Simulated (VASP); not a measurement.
# Se (P3_221) in VASP: further runs

The runs below take Se through single point, relaxation of shape and atoms at fixed volume, with r2SCAN.

Everything below comes from runs of VASP 6.6.1. Logs are shortened: lines on timing, memory, paths and dates and some standing lists are left out, and cuts for length are marked.

**1. The cell of the first run**

It takes space group P3_221 (No. 154, trigonal). Conventional cell: a = 4.568 Å, b = 4.568 Å, c = 4.988 Å, α = 90.00°, β = 90.00°, γ = 120.00°. Within 3.1 Å of Se (site symmetry 2) lie 2 Se at 2.37 Å.

**2. Single point, r2SCAN (30.05 Å³/atom)**

Input file POSCAR:

```
Se
1.0
    4.5680719418      0.0000000000      0.0000000000
   -2.2840359709      3.9560663479      0.0000000000
    0.0000000000      0.0000000000      4.9883475080
Se
3
Direct
    0.2137756186      0.0000000000      0.1666666667
    0.0000000000      0.2137756186      0.8333333333
    0.7862243814      0.7862243814      0.5000000000
```

Input file INCAR.step1:

```
SYSTEM = Se
  ALGO = Normal
  EDIFF = 1E-4
  ENCUT = 520
  GGA = PE
  ISMEAR = 0
  LASPH = .True.
  LCHARG = .False.
  LREAL = .False.
  LWAVE = .True.
  NBANDS = 16
  NELM = 80
  PREC = Accurate
  SIGMA = 0.02
```

Input file INCAR.step2:

```
SYSTEM = Se
  ALGO = Normal
  EDIFF = 1E-6
  ENCUT = 520
  ISIF = 2
  ISMEAR = 0
  ISTART = 1
  LASPH = .True.
  LCHARG = .False.
  LMIXTAU = .True.
  LREAL = .False.
  LWAVE = .False.
  METAGGA = R2SCAN
  NBANDS = 16
  NELM = 80
  PREC = Accurate
  SIGMA = 0.02
```

Input file KPOINTS:

```
k-points
0
Gamma
  6 6 6
  0 0 0
```

Potentials or basis: VASP PAW PBE potentials, release 64 (Se).

Command:

```sh
$ cat potpaw_PBE.64/Se/POTCAR > POTCAR
$ cp INCAR.step1 INCAR
$ mpirun -np 1 vasp_std > vasp.out
$ cp INCAR.step2 INCAR
$ mpirun -np 1 vasp_std > vasp.out
```

OUTCAR:

```text
SYSTEM = Se
   EDIFF = 1E-6
   ENCUT = 520
   ISIF = 2
   ISMEAR = 0
   ISTART = 1
   LASPH = .True.
   LREAL = .False.
   METAGGA = R2SCAN
   NELM = 80
   PREC = Accurate

 ion  position               nearest neighbor table
   1  0.214  0.000  0.167-   3 2.37   2 2.37
   2  0.000  0.214  0.833-   3 2.37   1 2.37
   3  0.786  0.786  0.500-   2 2.37   1 2.37

  LATTYP: Found a hexagonal cell.
 ALAT       =     4.5680719418
 C/A-ratio  =     1.0920028344

  Lattice vectors:

 A1 = (   4.5680719418,   0.0000000000,   0.0000000000)
 A2 = (  -2.2840359709,   3.9560663479,   0.0000000000)
 A3 = (   0.0000000000,   0.0000000000,   4.9883475080)

Analysis of symmetry for initial positions (statically):
=====================================================================
 Subroutine PRICEL returns:
 Original cell was already a primitive cell.

 Routine SETGRP: Setting up the symmetry group for a
 hexagonal supercell.

 Subroutine GETGRP returns: Found  6 space group operations
 (whereof  2 operations were pure point group operations)
 out of a pool of 24 trial point group operations.

The static configuration has the point symmetry C_2 .
 The point group associated with its full space group is D_3 .

Analysis of symmetry for dynamics (positions and initial velocities):
=====================================================================
 Subroutine PRICEL returns:
 Original cell was already a primitive cell.

 Routine SETGRP: Setting up the symmetry group for a
 hexagonal supercell.

 Subroutine GETGRP returns: Found  6 space group operations
 (whereof  2 operations were pure point group operations)
 out of a pool of 24 trial point group operations.

The dynamic configuration has the point symmetry C_2 .
 The point group associated with its full space group is D_3 .

 Subroutine INISYM returns: Found  6 space group operations
 (whereof  2 operations are pure point group operations),
 and found     1 'primitive' translations

----------------------------------------------------------------------------------------

                                     Primitive cell

  volume of cell :      90.1474

  direct lattice vectors                    reciprocal lattice vectors
     4.568071942  0.000000000  0.000000000     0.218910738  0.126388174  0.000000000
    -2.284035971  3.956066348  0.000000000     0.000000000  0.252776347  0.000000000
     0.000000000  0.000000000  4.988347508     0.000000000  0.000000000  0.200467188

  length of vectors
     4.568071942  4.568071942  4.988347508     0.252776347  0.252776347  0.200467188

[... 85 lines left out ...]
   NSW    =      0    number of steps for IOM
   IBRION =     -1    ionic relax: 0-MD 1-quasi-New 2-CG
   NFREE  =      0    steps in history (QN), initial steepest desc. (CG)
   ISIF   =      2    stress and relaxation
   ISYM   =      2    0-nonsym 1-usesym 2-fastsym
   POTIM  = 0.5000    time-step for ionic-motion
   TEBEG  =    0.0;   TEEND  =   0.0 temperature during run
   PSTRESS=    0.0 pullay stress
   NELECT =      18.0000    total number of electrons
   NUPDOWN=      -1.0000    fix difference up-down
   EMIN   =  10.00;   EMAX   =-10.00  energy-range for DOS
   EFERMI =   0.00;   METHOD = LEGACY
   ISMEAR =     0;   SIGMA  =   0.02  broadening in eV -4-tet -1-fermi 0-gaus
   EFERMI_NEDOS =   21; number of points for ismear=-14 and -15
   IALGO  =     38    algorithm
   IMIX   =      4    mixing-type and parameters
     AMIX     =   0.40;   BMIX     =  1.00
     AMIX_MAG =   1.60;   BMIX_MAG =  1.00
  volume/ion in A,a.u.               =      30.05       202.78
  Fermi-wavevector in a.u.,A,eV,Ry     =   0.956859  1.808201 12.457210  0.915579
  Thomas-Fermi vector in A             =   2.085825
   LORBIT       =      0    0 simple, 1 ext, 2 COOP (PROOUT), +10 PAW based schemes
   METAGGA = R2SCAN    functional components
   LHFCALC =     F    Hartree Fock is set to
   AEXX    =    0.0000 exact exchange contribution
   IVDW    =     0    specifies the selected vdW correction
   LEPSILON=     F    determine dielectric tensor
   LRPA    =     F    only Hartree local field effects (RPA)
 non-spin polarized calculation
 Gauss-broadening in eV      SIGMA  =   0.02
  energy-cutoff  :      520.00
  volume of cell :       90.15
 maximum number of plane-waves:      2461
 NGX is ok and might be reduce to    36

 number of electron      18.0000000 magnetization

 Free energy of the ion-electron system (eV)
  ---------------------------------------------------
  ext. energy  EPLUGINS =         0.00000000
  ---------------------------------------------------
  free energy    TOTEN  =       -42.92644113 eV

  energy without entropy =      -42.92644113  energy(sigma->0) =      -42.92644113

 E-fermi :   1.6330     XC(G=0):  -8.7783

 val. band max:        1.5032375067   @ k =   0.5000  -0.0000   0.5000
 cond. band min:       2.8752547897   @ k =   0.3333   0.3333   0.5000
 fundamental gap:      1.3720172831
 Fermi energy:         1.6329612765

 k-point     1 :       0.0000    0.0000    0.0000
  band No.  band energies     occupation
      1     -14.6610      2.00000
      2     -10.4877      2.00000
      3     -10.4877      2.00000
      4      -2.4909      2.00000
      5      -2.4909      2.00000
      6      -2.0842      2.00000
[... 433 lines left out ...]
      3      -9.0107      2.00000
      4      -3.7227      2.00000
      5      -2.9800      2.00000
      6      -2.0633      2.00000
[... 8 lines left out ...]
     15       9.6361      0.00000
     16      10.2066      0.00000

 [... further k-points ...]

------------------------ aborting loop because EDIFF is reached ----------------------------------------

  FORCE on cell =-STRESS in cart. coord.  units (eV):
  Direction    XX          YY          ZZ          XY          YZ          ZX
  --------------------------------------------------------------------------------------
  -------------------------------------------------------------------------------------
  Total       -0.1172237     -0.1172237     -0.1740642     -0.0000000      0.0000000      0.0000000
  in kB       -2.0834012     -2.0834012     -3.0936182     -0.0000000      0.0000000      0.0000000
  external PRESSURE =      -2.4201402 kB  Pullay stress =       0.0000000 kB

 VOLUME and BASIS-vectors are now :
 -----------------------------------------------------------------------------
  energy-cutoff  :      520.00
  volume of cell :       90.15
      direct lattice vectors                 reciprocal lattice vectors
     4.568071942  0.000000000  0.000000000     0.218910738  0.126388174  0.000000000
    -2.284035971  3.956066348  0.000000000     0.000000000  0.252776347  0.000000000
     0.000000000  0.000000000  4.988347508     0.000000000  0.000000000  0.200467188

 POSITION                                       TOTAL-FORCE (eV/Angst)
 -----------------------------------------------------------------------------------
      0.97654      0.00000      0.83139         0.007707      0.000000     -0.000000
     -0.48827      0.84571      4.15696        -0.003854      0.006675      0.000000
      1.79576      3.11036      2.49417        -0.003854     -0.006675     -0.000000
 -----------------------------------------------------------------------------------
    total drift:                                0.000000      0.000000     -0.000000

  FREE ENERGIE OF THE ION-ELECTRON SYSTEM (eV)
  ---------------------------------------------------
  free  energy   TOTEN  =       -42.9264411335 eV

  energy  without entropy=      -42.9264411335  energy(sigma->0) =      -42.92644113
```

OUTCAR.step1:

```text
SYSTEM = Se
   EDIFF = 1E-4
   ENCUT = 520
   GGA = PE
   ISMEAR = 0
   LASPH = .True.
   LREAL = .False.
   NELM = 80
[... 682 lines left out ...]
      0.97654      0.00000      0.83139         0.343230     -0.000000     -0.000000
     -0.48827      0.84571      4.15696        -0.171615      0.297246      0.000000
      1.79576      3.11036      2.49417        -0.171615     -0.297246      0.000000
 -----------------------------------------------------------------------------------
    total drift:                                0.000001      0.000001      0.000000

  FREE ENERGIE OF THE ION-ELECTRON SYSTEM (eV)
  ---------------------------------------------------
  free  energy   TOTEN  =       -10.4984070522 eV

  energy  without entropy=      -10.4984070522  energy(sigma->0) =      -10.49840705
```

Wall time 2.6 min (1 thread of Intel Xeon Platinum 8259CL at 2.50GHz (Skylake/Cascade Lake), shared host); peak memory 0.23 GiB.

Results:

- Free energy: -42.9264 eV
- Pressure: -0.2 GPa
- Largest force: 0.008 eV/Å
- Band gap on the k mesh: 1.37 eV (least direct gap 1.65 eV)

Forces in eV/Å, atoms in the order of the input:
```
Se   0.008  0.000  0.000
Se  -0.004  0.007  0.000
Se  -0.004 -0.007  0.000
```

Levels at points of the mesh, in eV from the valence-band top:
| k point | band 7 | band 8 | band 9 | band 10 | band 11 | band 12 |
| --- | --- | --- | --- | --- | --- | --- |
| (0.00, 0.00, 0.00) | -2.05 | -2.05 | -0.38 | 2.33 | 2.33 | 2.66 |
| (0.50, 0.00, 0.00) | -2.65 | -1.87 | -0.92 | 2.37 | 2.84 | 4.18 |
| (0.00, 0.00, 0.50) | -1.39 | -1.39 | -1.01 | 1.61 | 1.72 | 1.72 |
| (0.50, 0.00, 0.50) | -1.55 | -1.14 | 0.00 | 1.83 | 2.89 | 3.33 |

Caveat: the PAW data sets were made with another functional, which shifts forces and pressure a little. A k mesh can miss the band edges.

(Continued in part 2 of 2.)
